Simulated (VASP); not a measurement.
# O (Pm-3m) in VASP: single point with PBEsol+D3(BJ)

Aim: the single point of O with PBEsol+D3(BJ).

Everything below comes from runs of VASP 6.6.1. Logs are shortened: lines on timing, memory, paths and dates and some standing lists are left out, and cuts for length are marked.

### 1 The cell of the first run

It takes space group Pm-3m (No. 221, cubic). The conventional cell has a = 3.867 Å, b = 3.867 Å, c = 3.867 Å, α = 90.00°, β = 90.00°, γ = 90.00°. Within 3.6 Å of O (site symmetry 4/mmm) lie 8 O at 2.73 Å.

### 2 Single point, PBEsol+D3(BJ)

Input file INCAR:

```
SYSTEM = O
PREC = Accurate ; ENCUT = 600
EDIFF = 1E-6 ; ISMEAR = 0
SIGMA = 0.1 ; LREAL = .FALSE.
LASPH = .TRUE. ; NELM = 120
ALGO = Normal ; ISIF = 2
LWAVE = .FALSE. ; LCHARG = .FALSE.
GGA = PS ; IVDW = 12
NBANDS = 16 ; GGA_COMPAT = .FALSE.
```

Input file KPOINTS:

```
regular mesh
0
G
  6 6 6
  0 0 0
```

Input file POSCAR:

```
O
1.0
    3.8674570000      0.0000000000      0.0000000000
    0.0000000000      3.8674570000      0.0000000000
    0.0000000000      0.0000000000      3.8674570000
O
3
Direct
    0.5000000000      0.5000000000      0.0000000000
    0.5000000000      0.0000000000      0.5000000000
    0.0000000000      0.5000000000      0.5000000000
```

Potentials or basis: VASP PAW PBE potentials, release 64 (O).

Command:

```sh
$ cat potpaw_PBE.64/O/POTCAR > POTCAR
$ mpirun -np 1 vasp_std > vasp.out
```

OUTCAR:

```text
SYSTEM = O
   PREC = Accurate
   ENCUT = 600
   EDIFF = 1E-6
   ISMEAR = 0
   LREAL = .FALSE.
   LASPH = .TRUE.
   NELM = 120
   ISIF = 2
   GGA = PS
   IVDW = 12
 IVDW          = 12

 ion  position               nearest neighbor table
   1  0.500  0.500  0.000-
   2  0.500  0.000  0.500-
   3  0.000  0.500  0.500-

  LATTYP: Found a simple cubic cell.
 ALAT       =     3.8674570000

  Lattice vectors:

 A1 = (   3.8674570000,   0.0000000000,   0.0000000000)
 A2 = (   0.0000000000,   3.8674570000,   0.0000000000)
 A3 = (   0.0000000000,   0.0000000000,   3.8674570000)

Analysis of symmetry for initial positions (statically):
=====================================================================
 Subroutine PRICEL returns:
 Original cell was already a primitive cell.

 Routine SETGRP: Setting up the symmetry group for a
 simple cubic supercell.

 Subroutine GETGRP returns: Found 48 space group operations
 (whereof 48 operations were pure point group operations)
 out of a pool of 48 trial point group operations.

The static configuration has the point symmetry O_h .

Analysis of symmetry for dynamics (positions and initial velocities):
=====================================================================
 Subroutine PRICEL returns:
 Original cell was already a primitive cell.

 Routine SETGRP: Setting up the symmetry group for a
 simple cubic supercell.

 Subroutine GETGRP returns: Found 48 space group operations
 (whereof 48 operations were pure point group operations)
 out of a pool of 48 trial point group operations.

The dynamic configuration has the point symmetry O_h .

 Subroutine INISYM returns: Found 48 space group operations
 (whereof 48 operations are pure point group operations),
 and found     1 'primitive' translations

----------------------------------------------------------------------------------------

                                     Primitive cell

  volume of cell :      57.8464

  direct lattice vectors                    reciprocal lattice vectors
     3.867457000  0.000000000  0.000000000     0.258567839  0.000000000  0.000000000
     0.000000000  3.867457000  0.000000000     0.000000000  0.258567839  0.000000000
     0.000000000  0.000000000  3.867457000     0.000000000  0.000000000  0.258567839

  length of vectors
     3.867457000  3.867457000  3.867457000     0.258567839  0.258567839  0.258567839

  position of ions in fractional coordinates (direct lattice)
     0.500000000  0.500000000  0.000000000
     0.500000000  0.000000000  0.500000000
     0.000000000  0.500000000  0.500000000

  ion indices of the primitive-cell ions
   primitive index   ion index
                 1           1
                 2           2
                 3           3

----------------------------------------------------------------------------------------

 KPOINTS: regular mesh

Automatic generation of k-mesh.
 Grid dimensions read from file:
 generate k-points for:    6    6    6

 Generating k-lattice:

  Cartesian coordinates                     Fractional coordinates (reciprocal lattice)
     0.043094640  0.000000000  0.000000000     0.166666667  0.000000000  0.000000000
     0.000000000  0.043094640  0.000000000     0.000000000  0.166666667  0.000000000
     0.000000000  0.000000000  0.043094640     0.000000000  0.000000000  0.166666667

  Length of vectors
     0.043094640  0.043094640  0.043094640

  Shift w.r.t. Gamma in fractional coordinates (k-lattice)
     0.000000000  0.000000000  0.000000000

 Subroutine IBZKPT returns following result:
 ===========================================

 Found     20 irreducible k-points:

 Following reciprocal coordinates:
            Coordinates               Weight
  0.000000  0.000000  0.000000      1.000000
  0.166667  0.000000  0.000000      6.000000
  0.333333  0.000000  0.000000      6.000000
  0.500000  0.000000  0.000000      3.000000
  0.166667  0.166667  0.000000     12.000000
  0.333333  0.166667  0.000000     24.000000
[... 12 lines left out ...]
  0.500000  0.500000  0.333333      6.000000
  0.500000  0.500000  0.500000      1.000000
   k-points           NKPTS =     20   k-points in BZ     NKDIM =     20   number of bands    NBANDS=     16
   number of dos      NEDOS =    301   number of ions     NIONS =      3
   total plane-waves  NPLWV =  32768
   dimension x,y,z NGX =    32 NGY =   32 NGZ =   32
   dimension x,y,z NGXF=    64 NGYF=   64 NGZF=   64
   ions per type =               3
   NGX,Y,Z   is equivalent  to a cutoff of  13.76, 13.76, 13.76 a.u.
   NGXF,Y,Z  is equivalent  to a cutoff of  27.51, 27.51, 27.51 a.u.
 SYSTEM =  O
   PREC   = accura    normal or accurate (medium, high low for compatibility)
   ISTART =      0    job   : 0-new  1-cont  2-samecut
   ICHARG =      2    charge: 1-file 2-atom 10-const
   ISPIN  =      1    spin polarized calculation?
   LNONCOLLINEAR =      F non collinear calculations
   LSORBIT =      F    spin-orbit coupling
   LASPH  =      T    aspherical Exc in radial PAW
   ENCUT  =  600.0 eV  44.10 Ry    6.64 a.u.   7.72  7.72  7.72*2*pi/ulx,y,z
   NELM   =    120;   NELMIN=  2; NELMDL= -5     # of ELM steps
   EDIFF  = 0.1E-05   stopping-criterion for ELM
   LREAL  =      F    real-space projection
   EDIFFG = 0.1E-04   stopping-criterion for IOM
   NSW    =      0    number of steps for IOM
   IBRION =     -1    ionic relax: 0-MD 1-quasi-New 2-CG
   NFREE  =      0    steps in history (QN), initial steepest desc. (CG)
   ISIF   =      2    stress and relaxation
   ISYM   =      2    0-nonsym 1-usesym 2-fastsym
   POTIM  = 0.5000    time-step for ionic-motion
   TEBEG  =    0.0;   TEEND  =   0.0 temperature during run
   PSTRESS=    0.0 pullay stress
   NELECT =      18.0000    total number of electrons
   NUPDOWN=      -1.0000    fix difference up-down
   EMIN   =  10.00;   EMAX   =-10.00  energy-range for DOS
   EFERMI =   0.00;   METHOD = LEGACY
   ISMEAR =     0;   SIGMA  =   0.10  broadening in eV -4-tet -1-fermi 0-gaus
   EFERMI_NEDOS =   21; number of points for ismear=-14 and -15
   IALGO  =     38    algorithm
   IMIX   =      4    mixing-type and parameters
     AMIX     =   0.40;   BMIX     =  1.00
     AMIX_MAG =   1.60;   BMIX_MAG =  1.00
  volume/ion in A,a.u.               =      19.28       130.12
  Fermi-wavevector in a.u.,A,eV,Ry     =   1.109363  2.096391 16.744490  1.230685
  Thomas-Fermi vector in A             =   2.245901
   LORBIT       =      0    0 simple, 1 ext, 2 COOP (PROOUT), +10 PAW based schemes
   GGA     = PS    functional components
   LHFCALC =     F    Hartree Fock is set to
   AEXX    =    0.0000 exact exchange contribution
   IVDW    =    12    specifies the selected vdW correction
   LEPSILON=     F    determine dielectric tensor
   LRPA    =     F    only Hartree local field effects (RPA)
 non-spin polarized calculation
 Gauss-broadening in eV      SIGMA  =   0.10
  energy-cutoff  :      600.00
  volume of cell :       57.85
 maximum number of plane-waves:      1956
 NGX is ok and might be reduce to    32
   NGX = 15   NGY = 15   NGZ = 15

 number of electron      17.9999989 magnetization

 Free energy of the ion-electron system (eV)
  ---------------------------------------------------
  ext. energy  EPLUGINS =         0.00000000
  ---------------------------------------------------
  free energy    TOTEN  =        -4.86422315 eV

  energy without entropy =       -4.82434293  energy(sigma->0) =       -4.84428304

 E-fermi :  -5.0202     XC(G=0):  -7.6446

 val. band max:       -5.0373794502   @ k =   0.5000   0.3333   0.3333
 cond. band min:      -5.0066724737   @ k =   0.5000   0.3333   0.1667
 fundamental gap:      0.0307069764
 Fermi energy:        -5.0202341519

 k-point     1 :       0.0000    0.0000    0.0000
  band No.  band energies     occupation
      1     -21.3652      2.00000
      2     -20.0839      2.00000
      3     -20.0839      2.00000
      4      -6.8045      2.00000
      5      -6.8045      2.00000
      6      -6.8045      2.00000
[... 8 lines left out ...]
     15      11.6965      0.00000
     16      11.6965      0.00000

 k-point     2 :       0.1667    0.0000    0.0000
  band No.  band energies     occupation
      1     -21.2937      2.00000
      2     -20.1644      2.00000
      3     -20.0798      2.00000
      4      -6.7184      2.00000
      5      -6.7184      2.00000
      6      -6.7112      2.00000
[... 8 lines left out ...]
     15      10.9480      0.00000
     16      12.0327      0.00000

 k-point     3 :       0.3333    0.0000    0.0000
  band No.  band energies     occupation
      1     -21.1066      2.00000
      2     -20.3697      2.00000
      3     -20.0715      2.00000
      4      -6.5037      2.00000
      5      -6.5037      2.00000
      6      -6.4260      2.00000
[... 8 lines left out ...]
     15      10.7917      0.00000
     16      12.7994      0.00000

 k-point     4 :       0.5000    0.0000    0.0000
  band No.  band energies     occupation
      1     -20.9531      2.00000
      2     -20.5323      2.00000
      3     -20.0674      2.00000
      4      -6.3536      2.00000
      5      -6.3536      2.00000
      6      -6.0496      2.00000
[... 8 lines left out ...]
     15      11.1305      0.00000
     16      13.2124      0.00000

 k-point     5 :       0.1667    0.1667    0.0000
  band No.  band energies     occupation
      1     -21.2250      2.00000
      2     -20.1939      2.00000
      3     -20.1205      2.00000
      4      -6.8356      2.00000
      5      -6.6317      2.00000
      6      -6.4438      2.00000
[... 8 lines left out ...]
     15      10.8149      0.00000
     16      11.6148      0.00000

 k-point     6 :       0.3333    0.1667    0.0000
  band No.  band energies     occupation
      1     -21.0446      2.00000
      2     -20.3694      2.00000
      3     -20.1287      2.00000
      4      -6.7505      2.00000
      5      -6.4135      2.00000
      6      -6.1447      2.00000
[... 8 lines left out ...]
     15      10.7779      0.00000
     16      11.8166      0.00000

 k-point     7 :       0.5000    0.1667    0.0000
  band No.  band energies     occupation
      1     -20.8935      2.00000
      2     -20.5249      2.00000
      3     -20.1258      2.00000
      4      -6.5438      2.00000
      5      -6.3059      2.00000
      6      -6.2568      2.00000
[... 8 lines left out ...]
     15      11.2649      0.00000
     16      11.7513      0.00000

 k-point     8 :       0.3333    0.3333    0.0000
  band No.  band energies     occupation
      1     -20.8800      2.00000
      2     -20.4030      2.00000
      3     -20.2492      2.00000
      4      -6.8622      2.00000
      5      -6.3715      2.00000
      6      -6.1777      2.00000
[... 8 lines left out ...]
     15       9.8765      0.00000
     16      11.4871      0.00000

 k-point     9 :       0.5000    0.3333    0.0000
  band No.  band energies     occupation
      1     -20.7305      2.00000
      2     -20.5100      2.00000
      3     -20.2863      2.00000
      4      -6.7792      2.00000
      5      -6.6781      2.00000
      6      -5.9885      2.00000
[... 8 lines left out ...]
     15      10.2697      0.00000
     16      11.2474      0.00000
[... 96 lines left out ...]
 k-point    15 :       0.5000    0.3333    0.1667
  band No.  band energies     occupation
      1     -20.6948      2.00000
      2     -20.5029      2.00000
      3     -20.3092      2.00000
      4      -7.1293      2.00000
      5      -6.6629      2.00000
      6      -6.1622      2.00000
[... 8 lines left out ...]
     15      10.4047      0.00000
     16      11.4735      0.00000

 k-point    16 :       0.5000    0.5000    0.1667
  band No.  band energies     occupation
      1     -20.5035      2.00000
      2     -20.4955      2.00000
      3     -20.4955      2.00000
      4      -7.2276      2.00000
      5      -6.8082      2.00000
      6      -6.1617      2.00000
[... 8 lines left out ...]
     15       9.7830      0.00000
     16      11.1037      0.00000

 k-point    17 :       0.3333    0.3333    0.3333
  band No.  band energies     occupation
      1     -20.7157      2.00000
      2     -20.3837      2.00000
      3     -20.3837      2.00000
      4      -7.4275      2.00000
      5      -6.4846      2.00000
      6      -6.4317      2.00000
[... 8 lines left out ...]
     15      10.8397      0.00000
     16      10.8397      0.00000

 k-point    18 :       0.5000    0.3333    0.3333
  band No.  band energies     occupation
      1     -20.6010      2.00000
      2     -20.4886      2.00000
      3     -20.3773      2.00000
      4      -7.5368      2.00000
      5      -6.6603      2.00000
      6      -6.5594      2.00000
[... 8 lines left out ...]
     15      10.6218      0.00000
     16      11.4063      0.00000

 k-point    19 :       0.5000    0.5000    0.3333
  band No.  band energies     occupation
      1     -20.4841      2.00000
      2     -20.4814      2.00000
      3     -20.4814      2.00000
      4      -7.6900      2.00000
      5      -6.7698      2.00000
      6      -6.5914      2.00000
[... 8 lines left out ...]
     15      10.5238      0.00000
     16      11.5516      0.00000

 k-point    20 :       0.5000    0.5000    0.5000
  band No.  band energies     occupation
      1     -20.4742      2.00000
      2     -20.4742      2.00000
      3     -20.4742      2.00000
      4      -7.8700      2.00000
      5      -6.7503      2.00000
      6      -6.7503      2.00000
[... 8 lines left out ...]
     15      11.2749      0.00000
     16      11.2749      0.00000

------------------------ aborting loop because EDIFF is reached ----------------------------------------

 Edisp (eV)   -0.09551

 E8    (eV) :    -0.0396

  FORCE on cell =-STRESS in cart. coord.  units (eV):
  Direction    XX          YY          ZZ          XY          YZ          ZX
  --------------------------------------------------------------------------------------
  -------------------------------------------------------------------------------------
  Total      -6.41065    -6.41065    -6.41065     0.00000     0.00000    -0.00000
  in kB    -177.55644  -177.55644  -177.55644     0.00000     0.00000    -0.00000
  external pressure =     -177.56 kB  Pullay stress =        0.00 kB

 VOLUME and BASIS-vectors are now :
 -----------------------------------------------------------------------------
  energy-cutoff  :      600.00
  volume of cell :       57.85
      direct lattice vectors                 reciprocal lattice vectors
     3.867457000  0.000000000  0.000000000     0.258567839  0.000000000  0.000000000
     0.000000000  3.867457000  0.000000000     0.000000000  0.258567839  0.000000000
     0.000000000  0.000000000  3.867457000     0.000000000  0.000000000  0.258567839

 POSITION                                       TOTAL-FORCE (eV/Angst)
 -----------------------------------------------------------------------------------
      1.93373      1.93373      0.00000         0.000000      0.000000      0.000000
      1.93373      0.00000      1.93373         0.000000      0.000000      0.000000
      0.00000      1.93373      1.93373         0.000000      0.000000      0.000000
 -----------------------------------------------------------------------------------
    total drift:                                0.000000     -0.000000     -0.000000

  FREE ENERGIE OF THE ION-ELECTRON SYSTEM (eV)
  ---------------------------------------------------
  free  energy   TOTEN  =        -4.9597286007 eV

  energy  without entropy=       -4.9198483827  energy(sigma->0) =       -4.93978849
```

Run time: 11 s. Hardware: 1 thread of Intel Xeon Platinum 8259CL at 2.50GHz (Skylake/Cascade Lake), shared host; peak memory 0.17 GiB.

Results:

| Item | Value |
| --- | --- |
| Free energy | -4.9597 eV |
| Pressure | -17.8 GPa |
| Band gap on the k mesh | zero (band 9 reaches -4.62 eV, above the bottom of band 10 at -5.48 eV) |
| Dispersion energy per atom | -0.032 eV |

Levels at points of the mesh, in eV from the Fermi level:
```csv
k point,band 5,band 6,band 7,band 8,band 9,band 10,band 11,band 12,band 13,band 14
"(0.00, 0.00, 0.00)",-1.78,-1.78,-0.13,-0.13,-0.13,0.47,0.47,0.47,9.28,14.34
"(0.50, 0.00, 0.00)",-1.33,-1.03,-0.79,-0.49,-0.49,-0.32,0.29,0.29,11.51,12.85
"(0.50, 0.50, 0.00)",-1.81,-0.67,-0.64,-0.64,-0.46,-0.46,0.39,0.57,12.63,14.53
"(0.50, 0.50, 0.50)",-1.73,-1.73,-1.73,0.40,0.40,0.58,0.58,0.58,12.19,16.30
```

Caveat: three body term missing; the PAW data sets were made with another functional, which shifts forces and pressure a little; pairwise dispersion overbinds metals, which lowers pressure and volume.
